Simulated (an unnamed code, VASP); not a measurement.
InAs in VASP and in the unnamed code

The input POSCAR:

```
InAs
1.0
    0.0000000000      2.9772112161      2.9772112161
    2.9772112161      0.0000000000      2.9772112161
    2.9772112161      2.9772112161      0.0000000000
In As
1 1
Direct
    0.0000000000      0.0000000000      0.0000000000
    0.7500000000      0.7500000000      0.7500000000
```

Contents of INCAR.step1:

```
SYSTEM = InAs
PREC = Accurate ; ENCUT = 440
EDIFF = 1E-5 ; ISMEAR = -1
SIGMA = 0.05 ; LREAL = .False.
LASPH = .True. ; NELM = 120
ALGO = Normal ; ISIF = 2
LWAVE = .True. ; LCHARG = .False.
GGA = PE ; NBANDS = 21
GGA_COMPAT = .False.
```

INCAR.step2

```
SYSTEM = InAs
PREC = Accurate ; ENCUT = 440
EDIFF = 1E-6 ; ISMEAR = -1
SIGMA = 0.05 ; LREAL = .False.
LASPH = .True. ; NELM = 120
ALGO = Normal ; ISIF = 2
LWAVE = .False. ; LCHARG = .False.
METAGGA = R2SCAN ; LHFCALC = .True.
AEXX = 0.25 ; LMIXTAU = .True.
PRECFOCK = Normal ; ISTART = 1
NBANDS = 21 ; GGA_COMPAT = .False.
```

File KPOINTS:

```
Automatic mesh
0
Gamma
  4 4 4
  0 0 0
```

The input input.yaml:

```yaml
crystal:
  lattice:
    - [0.0, 2.9772112161, 2.9772112161]
    - [2.9772112161, 0.0, 2.9772112161]
    - [2.9772112161, 2.9772112161, 0.0]
  atoms:
    - { symbol: In, position: [0.0, 0.0, 0.0] }
    - { symbol: As, position: [0.75, 0.75, 0.75] }
hamiltonian:
  xc: r2scan0
  pseudopotentials: { kind: paw }
kpoints:
  mp_grid: { grid: [4, 4, 4] }
scf:
  occupations: { method: fermi_dirac, width: 0.05 }
output:
  forces: true
  stress: true
  eigenvalues: true
  write_density: true
  write_potential: true
  elf: true
  volumetric_format: npy
```

Alike in both runs: task single point; functional r2SCAN0; k mesh 4 × 4 × 4; occupations fermi-dirac, width 0.05 eV; no spin polarisation.

|  | VASP | unnamed code |
| --- | --- | --- |
| version | VASP 6.6.1 | unnamed code |
| potentials or method | VASP PAW PBE potentials, release 64 (In_d, As_d) | unnamed-code PAW |
| plane-wave cutoff (eV) | 440 | 500 |
| valence electrons in the cell | 28 | 28 |

```tsv
	VASP	unnamed code	unnamed code less VASP
gap on the k mesh at the Fermi level (eV)	1.81	1.75	-0.055
least direct gap on the mesh (eV)	1.81	1.75	-0.055
```

VASP's potentials were made for PBE, not for r2SCAN0.

The k mesh is coarse, so the values compare programs but aren't converged.

Time and hardware:

- unnamed code: 17 s of wall time on 2 threads of an Arm Neoverse V1, started by `dft run input.yaml --threads 2 --pin off --max-ram 5632MiB --backend cpu --events-out ev --progress --plain --runs-dir out`.

Each time is that of a single run on a shared host, so it is rough. A run may also have computed things that aren't shown. The unnamed code was a development build.
